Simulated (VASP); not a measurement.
A run of VASP 6.6.1 is set up as follows.

INCAR

```
SYSTEM = Co
ALGO     = Normal         ! electronic algorithm
EDIFF    = 1E-6           ! SCF threshold, eV
ENCUT    = 520            ! plane-wave cutoff, eV
GGA      = CA             ! functional
ISIF     = 2              ! what is computed and relaxed
ISMEAR   = -1             ! smearing method
LASPH    = .TRUE.         ! aspherical terms in the spheres
LCHARG   = .TRUE.         ! write CHGCAR
LELF     = .TRUE.         ! ELF
LREAL    = .FALSE.        ! projectors in reciprocal space
LVHAR    = .TRUE.       
LWAVE    = .FALSE.        ! write WAVECAR
NBANDS   = 16             ! bands
NELM     = 80             ! most SCF steps
PREC     = Accurate       ! precision mode
SIGMA    = 0.1            ! smearing width, eV
```

Contents of KPOINTS:

```
k-points
0
G
  11 11 11
  0 0 0
```

File POSCAR:

```
Co
1.0
    0.0000000000      2.3969338415      2.3969338415
    2.3969338415      0.0000000000      2.3969338415
    2.3969338415      2.3969338415      0.0000000000
Co
2
Direct
    0.1250000000      0.1250000000      0.1250000000
    0.8750000000      0.8750000000      0.8750000000
```

Potentials or basis: VASP PAW LDA potentials, release 64 (Co).

Launch:

```bash
$ cat potpaw_LDA.64/Co/POTCAR > POTCAR
$ mpirun -np 1 vasp_std > vasp.out
```

(1) Predict the pressure.

(2) What does it give for the band gap on the k mesh?

Answers

(1) -1.7 GPa.

(2) zero (band 9 reaches 7.43 eV, above the bottom of band 10 at 6.67 eV).

Caveat: the run has no spin polarisation.

Cost: the LDA single point behind this (2 atoms in its input) took 26 s of wall time on one MPI rank of AMD EPYC 7R43 (Zen 3). The host was shared with other jobs, which can slow a run.
